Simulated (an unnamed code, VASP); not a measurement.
ZnSnP2 in VASP and in the unnamed code

File INCAR:

```
PREC = Accurate ; ENCUT = 500
EDIFF = 1E-6 ; ISMEAR = 0
SIGMA = 0.05 ; LREAL = F
LASPH = T ; NELM = 120
ALGO = Normal ; ISIF = 2
LWAVE = F ; LCHARG = F
GGA = PS ; NBANDS = 46
GGA_COMPAT = F
```

File KPOINTS:

```
regular mesh
0
Gamma
  8 8 8
```

File POSCAR:

```
ZnSnP2
1.0
   -2.8105826831      2.8105826831      5.3587000000
    2.8105826831     -2.8105826831      5.3587000000
    2.8105826831      2.8105826831     -5.3587000000
Zn Sn P
2 2 4
Direct
    0.7500000000      0.2500000000      0.5000000000
    0.0000000000      0.0000000000      0.0000000000
    0.2500000000      0.7500000000      0.5000000000
    0.5000000000      0.5000000000      0.0000000000
    0.3750000000      0.3504879709      0.4754879709
    0.6495120291      0.1250000000      0.0245120291
    0.1004879709      0.6250000000      0.9754879709
    0.8750000000      0.8995120291      0.5245120291
```

Input for the unnamed code:

```yaml
crystal:
  lattice:
    - [-2.8105826831, 2.8105826831, 5.3587]
    - [2.8105826831, -2.8105826831, 5.3587]
    - [2.8105826831, 2.8105826831, -5.3587]
  atoms:
    - { symbol: Zn, position: [0.75, 0.25, 0.5] }
    - { symbol: Zn, position: [0.0, 0.0, 0.0] }
    - { symbol: Sn, position: [0.25, 0.75, 0.5] }
    - { symbol: Sn, position: [0.5, 0.5, 0.0] }
    - { symbol: P, position: [0.375, 0.3504879709, 0.4754879709] }
    - { symbol: P, position: [0.6495120291, 0.125, 0.0245120291] }
    - { symbol: P, position: [0.1004879709, 0.625, 0.9754879709] }
    - { symbol: P, position: [0.875, 0.8995120291, 0.5245120291] }
basis:
  ecutwfc: 520.0
kpoints:
  mp_grid: { grid: [8, 8, 8] }
hamiltonian:
  xc: pbesol
scf:
  occupations: { method: gaussian, width: 0.05 }
output:
  forces: true
  stress: true
  eigenvalues: true
```

Alike in both runs: task single point; functional PBEsol; k mesh 8 × 8 × 8; occupations gaussian, width 0.05 eV; no spin polarisation.

|  | VASP | unnamed code |
| --- | --- | --- |
| version | VASP 6.6.1 | unnamed code |
| potentials or method | VASP PAW PBE potentials, release 64 (Zn, Sn_d, P) | scalar-relativistic, plane waves, PAW |
| plane-wave cutoff (eV) | 500 | 520 |
| valence electrons in the cell | 72 | 72 |

The unnamed code gave:

- gap on the k mesh at the Fermi level (eV): 0.73
- least direct gap on the mesh (eV): 0.76
- pressure (GPa): 4.2
- traceless stress, the component that is largest in VASP (GPa): 1.67
- rms of the force components (eV/Å): 0.016

**Question.** Which values does VASP return?

**Answer.** gap on the k mesh at the Fermi level (eV): 0.73; least direct gap on the mesh (eV): 0.77; pressure (GPa): 4.3; traceless stress, the component that is largest in VASP (GPa): 1.68; rms of the force components (eV/Å): 0.004.

VASP's potentials were made for PBE, not for PBEsol. Atom by atom the forces differ by 0.011 eV/Å (rms over components). The functional is the same, so the differences come from potentials, cutoffs and numerics.

How long it took:

- unnamed code: 19 s of wall time on 2 threads of an Intel Xeon 6975P-C (Granite Rapids), started by `dft run input.yaml --threads 2 --pin off --max-ram 4096MiB --backend cpu --events-out ev --progress --plain --runs-dir out`.

Each time is that of a single run on a shared host, so it is rough. A run may also have computed things that aren't shown. The unnamed code was a development build.
